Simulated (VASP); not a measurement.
# LiH (F-43m) in VASP: settings compared, part 2 of 2

VASP 6.6.1.

## 4. Single point, PBE

INCAR

```
ALGO     = Normal         # electronic algorithm
EDIFF    = 1E-6           # SCF threshold, eV
ENCUT    = 520            # plane-wave cutoff, eV
GGA      = PE             # functional
ISIF     = 2              # what is computed and relaxed
ISMEAR   = 0              # smearing method
LASPH    = True           # aspherical terms in the spheres
LCHARG   = False          # write CHGCAR
LREAL    = False          # projectors in reciprocal space
LWAVE    = False          # write WAVECAR
NBANDS   = 9              # bands
NELM     = 80             # most SCF steps
PREC     = Accurate       # precision mode
SIGMA    = 0.1            # smearing width, eV
```

KPOINTS

```
k-points
0
Gamma
  8 8 8
```

POSCAR

```
LiH
1.0
    0.0000000000      2.1424227389      2.1424227389
    2.1424227389      0.0000000000      2.1424227389
    2.1424227389      2.1424227389      0.0000000000
Li H
1 1
Direct
    0.2500000000      0.2500000000      0.2500000000
    0.5000000000      0.5000000000      0.5000000000
```

Potentials or basis: VASP PAW PBE potentials, release 64 (Li_sv, H).

Started as:

```console
$ cat potpaw_PBE.64/Li_sv/POTCAR potpaw_PBE.64/H/POTCAR > POTCAR
$ mpirun -np 1 vasp_std > vasp.out
```

OUTCAR:

```text
EDIFF = 1E-6
   ENCUT = 520
   GGA = PE
   ISIF = 2
   ISMEAR = 0
   LASPH = True
   LREAL = False
   NELM = 80
   PREC = Accurate

 ion  position               nearest neighbor table
   1  0.250  0.250  0.250-
   2  0.500  0.500  0.500-

  LATTYP: Found a face centered cubic cell.
 ALAT       =     4.2848454778

  Lattice vectors:

 A1 = (   0.0000000000,   2.1424227389,   2.1424227389)
[... 471 lines left out ...]
      9      24.0104      0.00000

 [... further k-points ...]

------------------------ aborting loop because EDIFF is reached ----------------------------------------

  FORCE on cell =-STRESS in cart. coord.  units (eV):
  Direction    XX          YY          ZZ          XY          YZ          ZX
  --------------------------------------------------------------------------------------
  -------------------------------------------------------------------------------------
  Total       -0.0125069     -0.0125069     -0.0125069     -0.0000000     -0.0000000      0.0000000
  in kB       -1.0188622     -1.0188622     -1.0188622     -0.0000000     -0.0000000      0.0000000
  external PRESSURE =      -1.0188622 kB  Pullay stress =       0.0000000 kB

 VOLUME and BASIS-vectors are now :
 -----------------------------------------------------------------------------
  energy-cutoff  :      520.00
  volume of cell :       19.67
      direct lattice vectors                 reciprocal lattice vectors
     0.000000000  2.142422739  2.142422739    -0.233380645  0.233380645  0.233380645
     2.142422739  0.000000000  2.142422739     0.233380645 -0.233380645  0.233380645
     2.142422739  2.142422739  0.000000000     0.233380645  0.233380645 -0.233380645

 POSITION                                       TOTAL-FORCE (eV/Angst)
 -----------------------------------------------------------------------------------
      1.07121      1.07121      1.07121         0.000000      0.000000      0.000000
      2.14242      2.14242      2.14242        -0.000000     -0.000000     -0.000000
 -----------------------------------------------------------------------------------
    total drift:                               -0.000000     -0.000000     -0.000000

  FREE ENERGIE OF THE ION-ELECTRON SYSTEM (eV)
  ---------------------------------------------------
  free  energy   TOTEN  =        -6.0306258234 eV

  energy  without entropy=       -6.0306258234  energy(sigma->0) =       -6.03062582
```

stdout:

```text
POSCAR found type information on POSCAR LiH
 POSCAR found :  2 types and       2 ions
 scaLAPACK will be used
 LDA part: xc-table for (Slater+PW92), standard interpolation
 POSCAR, INCAR and KPOINTS ok, starting setup
 FFT: planning ... GRIDC
 FFT: planning ... GRID_SOFT
 FFT: planning ... GRID
 WAVECAR not read
 entering main loop
```

Run time: 7 s. Hardware: 1 thread of Intel Xeon Platinum 8375C at 2.90GHz (Ice Lake), shared host; peak memory 0.13 GiB.

What came out:

* Free energy: -6.0306 eV
* Band gap on the k mesh: 4.21 eV (least direct gap 5.28 eV)

Levels at points of the mesh, in eV from the valence-band top:
| k point | band 1 | band 2 | band 3 | band 4 | band 5 | band 6 | band 7 |
| --- | --- | --- | --- | --- | --- | --- | --- |
| (0.00, 0.00, 0.00) | -43.35 | -3.71 | 13.09 | 17.30 | 17.30 | 17.30 | 19.87 |
| (0.50, 0.00, 0.00) | -43.33 | -1.07 | 4.21 | 15.08 | 15.08 | 16.09 | 19.01 |
| (0.50, 0.50, 0.00) | -43.32 | -0.35 | 7.19 | 9.97 | 10.74 | 10.74 | 18.40 |

Caveat: the cutoff is under 1.25 times the usual one of these potentials, so pressure, stress and relaxed cells hold a basis-set (Pulay) error. A k mesh can miss the band edges.

## 5. Summary

| level | cell | k mesh | cutoff (eV) | smearing | gap on the mesh (eV) |
| --- | --- | --- | --- | --- | --- |
| r2SCAN | a = 3.030 Å, angles 60.0°, 2 atoms | 12 × 12 × 12 | 830 | tetrahedron | 4.79 |
| PBE | a = 2.984 Å, angles 60.0°, 2 atoms | 8 × 8 × 8 | 520 | gaussian 0.1 eV | 4.28 |
| PBE | a = 3.030 Å, angles 60.0°, 2 atoms | 8 × 8 × 8 | 520 | gaussian 0.1 eV | 4.21 |

Alike in all rows: task single point; potentials or basis VASP PAW PBE potentials, release 64 (Li_sv, H); no spin polarisation.

Caveats: the cutoff is under 1.25 times the usual one of these potentials, so pressure, stress and relaxed cells hold a basis-set (Pulay) error (at least some runs); the PAW data sets were made with another functional, which shifts forces and pressure a little (at least some runs).

Total energies depend on the potentials used, so only differences within one code and one set of settings carry meaning.
